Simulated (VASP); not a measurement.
# PbS (Fm-3m) in VASP: a series of runs

The runs below take PbS through single point, with PBE.

Everything below comes from runs of VASP 6.6.1. Logs are shortened: lines on timing, memory, paths and dates and some standing lists are left out, and cuts for length are marked.

## Step 1: The cell of the first run

The structure is cubic, space group Fm-3m (No. 225). The conventional cell has a = 5.825 Å, b = 5.825 Å, c = 5.825 Å, α = 90.00°, β = 90.00°, γ = 90.00°. Pb (site symmetry m-3m) has 6 S at 2.91 Å within 3.8 Å. Within 3.8 Å of S (site symmetry m-3m) lie 6 Pb at 2.91 Å.

## Step 2: Single point, PBE

Contents of INCAR:

```
SYSTEM = PbS
ALGO     = Normal         ! electronic algorithm
EDIFF    = 1E-6           ! SCF threshold, eV
ENCUT    = 500            ! plane-wave cutoff, eV
GGA      = PE             ! functional
GGA_COMPAT= .False.      
ISIF     = 2              ! what is computed and relaxed
ISMEAR   = -1             ! smearing method
LASPH    = .True.         ! aspherical terms in the spheres
LCHARG   = .False.        ! write CHGCAR
LREAL    = .False.        ! projectors in reciprocal space
LWAVE    = .False.        ! write WAVECAR
NBANDS   = 17             ! bands
NELM     = 120            ! most SCF steps
PREC     = Accurate       ! precision mode
SIGMA    = 0.01           ! smearing width, eV
```

Contents of KPOINTS:

```
k-points
0
Gamma
  6 6 6
  0 0 0
```

Contents of POSCAR:

```
PbS
1.0
    4.1188180929      0.0000000000      0.0000000000
    2.0594090464      3.5670011020      0.0000000000
    2.0594090464      1.1890003673      3.3630008903
Pb S
1 1
Direct
    0.0000000000      0.0000000000      0.0000000000
    0.5000000000      0.5000000000      0.5000000000
```

Potentials or basis: VASP PAW PBE potentials, release 64 (Pb_d, S).

Launch:

```bash
> cat potpaw_PBE.64/Pb_d/POTCAR potpaw_PBE.64/S/POTCAR > POTCAR
> mpirun -np 1 vasp_std > vasp.out
```

OUTCAR:

```text
SYSTEM = PbS
   EDIFF = 1E-6
   ENCUT = 500
   GGA = PE
   ISIF = 2
   ISMEAR = -1
   LASPH = .True.
   LREAL = .False.
   NELM = 120
   PREC = Accurate

 ion  position               nearest neighbor table
   1  0.000  0.000  0.000-   2 2.91   2 2.91   2 2.91   2 2.91   2 2.91   2 2.91
   2  0.500  0.500  0.500-   1 2.91   1 2.91   1 2.91   1 2.91   1 2.91   1 2.91

  LATTYP: Found a face centered cubic cell.
 ALAT       =     5.8248884079

  Lattice vectors:

 A1 = (   4.1188180929,   0.0000000000,   0.0000000000)
 A2 = (   2.0594090464,   3.5670011020,   0.0000000000)
 A3 = (   2.0594090464,   1.1890003673,   3.3630008903)

Analysis of symmetry for initial positions (statically):
=====================================================================
 Subroutine PRICEL returns:
 Original cell was already a primitive cell.

 Routine SETGRP: Setting up the symmetry group for a
 face centered cubic supercell.

 Subroutine GETGRP returns: Found 48 space group operations
 (whereof 48 operations were pure point group operations)
 out of a pool of 48 trial point group operations.

The static configuration has the point symmetry O_h .

Analysis of symmetry for dynamics (positions and initial velocities):
=====================================================================
 Subroutine PRICEL returns:
 Original cell was already a primitive cell.

 Routine SETGRP: Setting up the symmetry group for a
 face centered cubic supercell.

 Subroutine GETGRP returns: Found 48 space group operations
 (whereof 48 operations were pure point group operations)
 out of a pool of 48 trial point group operations.

The dynamic configuration has the point symmetry O_h .

 Subroutine INISYM returns: Found 48 space group operations
 (whereof 48 operations are pure point group operations),
 and found     1 'primitive' translations

----------------------------------------------------------------------------------------

                                     Primitive cell

  volume of cell :      49.4086

  direct lattice vectors                    reciprocal lattice vectors
     4.118818093  0.000000000  0.000000000     0.242788095 -0.140173772 -0.099117825
     2.059409046  3.567001102  0.000000000     0.000000000  0.280347544 -0.099117825
     2.059409046  1.189000367  3.363000890     0.000000000  0.000000000  0.297353475

  length of vectors
     4.118818093  4.118818093  4.118818093     0.297353475  0.297353475  0.297353475

[... 68 lines left out ...]
   LASPH  =      T    aspherical Exc in radial PAW
   ENCUT  =  500.0 eV  36.75 Ry    6.06 a.u.   7.51  7.51  7.51*2*pi/ulx,y,z
   NELM   =    120;   NELMIN=  2; NELMDL= -5     # of ELM steps
   EDIFF  = 0.1E-05   stopping-criterion for ELM
   LREAL  =      F    real-space projection
   EDIFFG = 0.1E-04   stopping-criterion for IOM
   NSW    =      0    number of steps for IOM
   IBRION =     -1    ionic relax: 0-MD 1-quasi-New 2-CG
   NFREE  =      0    steps in history (QN), initial steepest desc. (CG)
   ISIF   =      2    stress and relaxation
   ISYM   =      2    0-nonsym 1-usesym 2-fastsym
   POTIM  = 0.5000    time-step for ionic-motion
   TEBEG  =    0.0;   TEEND  =   0.0 temperature during run
   PSTRESS=    0.0 pullay stress
   NELECT =      20.0000    total number of electrons
   NUPDOWN=      -1.0000    fix difference up-down
   EMIN   =  10.00;   EMAX   =-10.00  energy-range for DOS
   EFERMI =   0.00;   METHOD = LEGACY
   ISMEAR =    -1;   SIGMA  =   0.01  broadening in eV -4-tet -1-fermi 0-gaus
   EFERMI_NEDOS =   21; number of points for ismear=-14 and -15
   IALGO  =     38    algorithm
   IMIX   =      4    mixing-type and parameters
     AMIX     =   0.40;   BMIX     =  1.00
     AMIX_MAG =   1.60;   BMIX_MAG =  1.00
  volume/ion in A,a.u.               =      24.70       166.71
  Fermi-wavevector in a.u.,A,eV,Ry     =   1.211018  2.288492 19.953818  1.466564
  Thomas-Fermi vector in A             =   2.346547
   LORBIT       =      0    0 simple, 1 ext, 2 COOP (PROOUT), +10 PAW based schemes
   GGA     = PE    functional components
   LHFCALC =     F    Hartree Fock is set to
   AEXX    =    0.0000 exact exchange contribution
   IVDW    =     0    specifies the selected vdW correction
   LEPSILON=     F    determine dielectric tensor
   LRPA    =     F    only Hartree local field effects (RPA)
 non-spin polarized calculation
  energy-cutoff  :      500.00
  volume of cell :       49.41
 maximum number of plane-waves:      1278
   NGX = 15   NGY = 15   NGZ = 15

 number of electron      19.9999994 magnetization

 Free energy of the ion-electron system (eV)
  ---------------------------------------------------
  ext. energy  EPLUGINS =         0.00000000
  ---------------------------------------------------
  free energy    TOTEN  =        -8.68832460 eV

  energy without entropy =       -8.68832074  energy(sigma->0) =       -8.68832267

 E-fermi :   6.7043     XC(G=0):  -9.9422

 val. band max:        6.6304863963   @ k =   0.5000   0.0000  -0.0000
 cond. band min:       6.7781281265   @ k =   0.5000   0.0000  -0.0000
 fundamental gap:      0.1476417302
 Fermi energy:         6.7043072651

 k-point     1 :       0.0000    0.0000    0.0000
  band No.  band energies     occupation
      1     -10.3624      2.00000
      2     -10.3624      2.00000
      3     -10.3624      2.00000
      4     -10.3476      2.00000
      5     -10.3476      2.00000
      6      -7.5507      2.00000
[... 297 lines left out ...]
      4     -10.3154      2.00000
      5     -10.2871      2.00000
      6      -5.6063      2.00000
[... 9 lines left out ...]
     16      18.5560      0.00000
     17      18.7608      0.00000

------------------------ aborting loop because EDIFF is reached ----------------------------------------

  FORCE on cell =-STRESS in cart. coord.  units (eV):
  Direction    XX          YY          ZZ          XY          YZ          ZX
  --------------------------------------------------------------------------------------
  -------------------------------------------------------------------------------------
  Total        1.8215872      1.8215872      1.8215872     -0.0000000     -0.0000000     -0.0000000
  in kB       59.0687397     59.0687397     59.0687397     -0.0000000     -0.0000000     -0.0000000
  external PRESSURE =      59.0687397 kB  Pullay stress =       0.0000000 kB

 VOLUME and BASIS-vectors are now :
 -----------------------------------------------------------------------------
  energy-cutoff  :      500.00
  volume of cell :       49.41
      direct lattice vectors                 reciprocal lattice vectors
     4.118818093  0.000000000  0.000000000     0.242788095 -0.140173772 -0.099117825
     2.059409046  3.567001102  0.000000000     0.000000000  0.280347544 -0.099117825
     2.059409046  1.189000367  3.363000890     0.000000000  0.000000000  0.297353475

 POSITION                                       TOTAL-FORCE (eV/Angst)
 -----------------------------------------------------------------------------------
      0.00000      0.00000      0.00000        -0.000000      0.000000      0.000000
      4.11882      2.37800      1.68150         0.000000     -0.000000      0.000000
 -----------------------------------------------------------------------------------
    total drift:                                0.000000     -0.000000     -0.000000

  FREE ENERGIE OF THE ION-ELECTRON SYSTEM (eV)
  ---------------------------------------------------
  free  energy   TOTEN  =        -8.6883246009 eV

  energy  without entropy=       -8.6883207393  energy(sigma->0) =       -8.68832267
```

OSZICAR:

```text
N       E                     dE             d eps       ncg     rms          rms(c)
DAV:   1     0.161651730161E+03    0.16165E+03   -0.96063E+03   544   0.124E+03
DAV:   2     0.280502131911E+01   -0.15885E+03   -0.15351E+03   577   0.322E+02
DAV:   3    -0.880533991612E+01   -0.11610E+02   -0.11540E+02   708   0.917E+01
DAV:   4    -0.911640343661E+01   -0.31106E+00   -0.31077E+00   702   0.157E+01
DAV:   5    -0.912635050270E+01   -0.99471E-02   -0.99457E-02   814   0.287E+00    0.511E+00
DAV:   6    -0.868610055519E+01    0.44025E+00   -0.12088E+00   842   0.794E+00    0.360E+00
DAV:   7    -0.868527825240E+01    0.82230E-03   -0.14214E-01   654   0.194E+00    0.197E+00
DAV:   8    -0.868847581685E+01   -0.31976E-02   -0.14470E-02   640   0.133E+00    0.157E-01
DAV:   9    -0.868818031646E+01    0.29550E-03   -0.24580E-03   863   0.468E-01    0.803E-02
DAV:  10    -0.868831158477E+01   -0.13127E-03   -0.28605E-04   612   0.114E-01    0.377E-02
DAV:  11    -0.868832393086E+01   -0.12346E-04   -0.51503E-05   733   0.786E-02    0.191E-02
DAV:  12    -0.868832460086E+01   -0.67000E-06   -0.34381E-06   719   0.182E-02
   1 F= -.86883246E+01 E0= -.86883227E+01  d E =-.386158E-05
```

stdout:

```text
POSCAR found type information on POSCAR PbS
 POSCAR found :  2 types and       2 ions
 scaLAPACK will be used
 LDA part: xc-table for (Slater+PW92), standard interpolation
 POSCAR, INCAR and KPOINTS ok, starting setup
 FFT: planning ... GRIDC
 FFT: planning ... GRID_SOFT
 FFT: planning ... GRID
 WAVECAR not read
 entering main loop
```

Wall time 15 s (1 thread of Intel Xeon 8259CL, shared host); peak memory 0.17 GiB.

Results:

```yaml
Free_energy: -8.6883 eV
Pressure: 5.9 GPa
Band_gap_on_the_k_mesh: 0.15 eV
```

Caveat: the cell stands under pressure; spin-orbit coupling is left out, which moves the levels of the heavy elements.

## Step 3: Single point, PBE

This run uses another cell than the first one, of 24.07 Å³/atom.

Contents of INCAR:

```
SYSTEM = PbS
  PREC = Accurate
  ENCUT = 500
  EDIFF = 1E-6
  ISMEAR = -1
  SIGMA = 0.01
  LREAL = .False.
  LASPH = .True.
  NELM = 120
  ALGO = Normal
  ISIF = 2
  LWAVE = .False.
  LCHARG = .False.
  GGA = PE
  NBANDS = 17
  GGA_COMPAT = .False.
```

Contents of KPOINTS:

```
Automatic mesh
0
Gamma
  6 6 6
  0 0 0
```

Contents of POSCAR:

```
PbS
1.0
    4.0830977221      0.0000000000      0.0000000000
    2.0415488610      3.5360663535      0.0000000000
    2.0415488610      1.1786887845      3.3338353297
Pb S
1 1
Direct
    0.0000000000      0.0000000000      0.0000000000
    0.5000000000      0.5000000000      0.5000000000
```

Potentials or basis: VASP PAW PBE potentials, release 64 (Pb_d, S).

Launch:

```bash
> cat potpaw_PBE.64/Pb_d/POTCAR potpaw_PBE.64/S/POTCAR > POTCAR
> mpirun -np 1 vasp_std > vasp.out
```

OUTCAR:

```text
SYSTEM = PbS
   PREC = Accurate
   ENCUT = 500
   EDIFF = 1E-6
   ISMEAR = -1
   LREAL = .False.
   LASPH = .True.
   NELM = 120
   ISIF = 2
   GGA = PE

 ion  position               nearest neighbor table
   1  0.000  0.000  0.000-   2 2.89   2 2.89   2 2.89   2 2.89   2 2.89   2 2.89
   2  0.500  0.500  0.500-   1 2.89   1 2.89   1 2.89   1 2.89   1 2.89   1 2.89

  LATTYP: Found a face centered cubic cell.
 ALAT       =     5.7743721751

  Lattice vectors:

 A1 = (   4.0830977221,   0.0000000000,   0.0000000000)
 A2 = (   2.0415488610,   3.5360663535,   0.0000000000)
 A3 = (   2.0415488610,   1.1786887845,   3.3338353297)

Analysis of symmetry for initial positions (statically):
=====================================================================
 Subroutine PRICEL returns:
 Original cell was already a primitive cell.

 Routine SETGRP: Setting up the symmetry group for a
 face centered cubic supercell.

 Subroutine GETGRP returns: Found 48 space group operations
 (whereof 48 operations were pure point group operations)
 out of a pool of 48 trial point group operations.

[... 149 lines left out ...]
  free energy    TOTEN  =        -8.63251115 eV

  energy without entropy =       -8.63217511  energy(sigma->0) =       -8.63234313

 E-fermi :   7.0541     XC(G=0): -10.0702

 val. band max:        7.0381884511   @ k =   0.5000  -0.0000   0.0000
 cond. band min:       7.0701006799   @ k =   0.5000  -0.0000   0.0000
 fundamental gap:      0.0319122287
 Fermi energy:         7.0541445655

 k-point     1 :       0.0000    0.0000    0.0000
  band No.  band energies     occupation
      1     -10.0515      2.00000
      2     -10.0515      2.00000
      3     -10.0515      2.00000
      4     -10.0379      2.00000
      5     -10.0379      2.00000
      6      -7.4431      2.00000
[... 297 lines left out ...]
      4      -9.9998      2.00000
      5      -9.9684      2.00000
      6      -5.3720      2.00000
[... 9 lines left out ...]
     16      18.9934      0.00000
     17      19.0984      0.00000

------------------------ aborting loop because EDIFF is reached ----------------------------------------

  FORCE on cell =-STRESS in cart. coord.  units (eV):
  Direction    XX          YY          ZZ          XY          YZ          ZX
  --------------------------------------------------------------------------------------
  -------------------------------------------------------------------------------------
  Total        2.3874734      2.3874734      2.3874734     -0.0000000      0.0000000     -0.0000000
  in kB       79.4684618     79.4684618     79.4684618     -0.0000000      0.0000000     -0.0000000
  external PRESSURE =      79.4684618 kB  Pullay stress =       0.0000000 kB

 VOLUME and BASIS-vectors are now :
 -----------------------------------------------------------------------------
  energy-cutoff  :      500.00
  volume of cell :       48.13
      direct lattice vectors                 reciprocal lattice vectors
     4.083097722  0.000000000  0.000000000     0.244912091 -0.141400062 -0.099984942
     2.041548861  3.536066353  0.000000000     0.000000000  0.282800123 -0.099984942
     2.041548861  1.178688785  3.333835330     0.000000000  0.000000000  0.299954827

 POSITION                                       TOTAL-FORCE (eV/Angst)
 -----------------------------------------------------------------------------------
      0.00000      0.00000      0.00000        -0.000000     -0.000000      0.000000
      4.08310      2.35738      1.66692         0.000000      0.000000      0.000000
 -----------------------------------------------------------------------------------
    total drift:                                0.000000     -0.000000     -0.000000

  FREE ENERGIE OF THE ION-ELECTRON SYSTEM (eV)
  ---------------------------------------------------
  free  energy   TOTEN  =        -8.6325111506 eV

  energy  without entropy=       -8.6321751115  energy(sigma->0) =       -8.63234313
```

Run time: 16 s. Hardware: 1 thread of Intel Xeon 8259CL, shared host; peak memory 0.17 GiB.

What came out:

- Free energy: -8.6325 eV
- Pressure: 7.9 GPa
- Band gap on the k mesh: 0.03 eV

Levels at points of the mesh, in eV from the valence-band top:
```
           k point  band 8  band 9  band 10  band 11  band 12  band 13
(0.00, 0.00, 0.00)   -2.71   -2.71    -2.71     5.35     5.35     5.35
(0.50, 0.00, 0.00)   -2.25   -2.25     0.00     0.03     1.66     1.66
(0.50, 0.50, 0.00)   -6.04   -4.11    -4.11     3.38     5.74     5.89
```

Caveat: the cell stands under pressure; spin-orbit coupling is left out, which moves the levels of the heavy elements. A k mesh can miss the band edges.

## Step 4: Single point, PBE

This run uses another cell than the first one, of 26.17 Å³/atom.

Contents of INCAR:

```
PREC     = Accurate       # precision mode
ENCUT    = 500            # plane-wave cutoff, eV
EDIFF    = 1E-6           # SCF threshold, eV
ISMEAR   = -1             # smearing method
SIGMA    = 0.01           # smearing width, eV
LREAL    = F              # projectors in reciprocal space
LASPH    = T              # aspherical terms in the spheres
NELM     = 120            # most SCF steps
ALGO     = Normal         # electronic algorithm
ISIF     = 2              # what is computed and relaxed
LWAVE    = F              # write WAVECAR
LCHARG   = F              # write CHGCAR
GGA      = PE             # functional
NBANDS   = 17             # bands
GGA_COMPAT= F
```

Contents of KPOINTS:

```
Automatic mesh
0
Gamma
  6 6 6
```

Contents of POSCAR:

```
PbS
1.0
    4.1989158590      0.0000000000      0.0000000000
    2.0994579295      3.6363678022      0.0000000000
    2.0994579295      1.2121226007      3.4284004425
Pb S
1 1
Direct
    0.0000000000      0.0000000000      0.0000000000
    0.5000000000      0.5000000000      0.5000000000
```

Launch:

```bash
> cat potpaw_PBE.64/Pb_d/POTCAR potpaw_PBE.64/S/POTCAR > POTCAR
> mpirun -np 1 vasp_std > vasp.out
```

It took 14 s on 1 thread of Intel Xeon 8259CL, shared host; peak memory 0.17 GiB.

Results (log left out):

* Free energy: -8.7599 eV
* Pressure: 1.9 GPa
* Band gap on the k mesh: 0.38 eV

Levels at points of the mesh, in eV from the valence-band top:
| k point | band 7 | band 8 | band 9 | band 10 | band 11 | band 12 | band 13 | band 14 |
| --- | --- | --- | --- | --- | --- | --- | --- | --- |
| (0.00, 0.00, 0.00) | -6.04 | -2.15 | -2.15 | -2.15 | 5.21 | 5.21 | 5.21 | 6.74 |
| (0.50, 0.00, 0.00) | -8.82 | -1.77 | -1.77 | 0.00 | 0.38 | 1.98 | 1.98 | 8.66 |
| (0.50, 0.50, 0.00) | -7.19 | -5.16 | -3.42 | -3.42 | 3.88 | 5.57 | 5.68 | 5.68 |

Caveat: spin-orbit coupling is left out, which moves the levels of the heavy elements. A k mesh can miss the band edges.

## Step 5: Summary

```tsv
cell	gap on the mesh (eV)	pressure (GPa)
a = 4.119 Å, angles 60.0°, 2 atoms	0.15	5.9
a = 4.083 Å, angles 60.0°, 2 atoms	0.03	7.9
a = 4.199 Å, angles 60.0°, 2 atoms	0.38	1.9
```

Alike in all rows: task single point; level PBE; potentials or basis VASP PAW PBE potentials, release 64 (Pb_d, S); no spin polarisation; k mesh 6 × 6 × 6; cutoff (eV) 500; smearing fermi-dirac 0.01 eV.

Caveats: spin-orbit coupling is left out, which moves the levels of the heavy elements; the cell stands under pressure (at least some runs).

Total energies depend on the potentials used, so only differences within one code and one set of settings carry meaning.
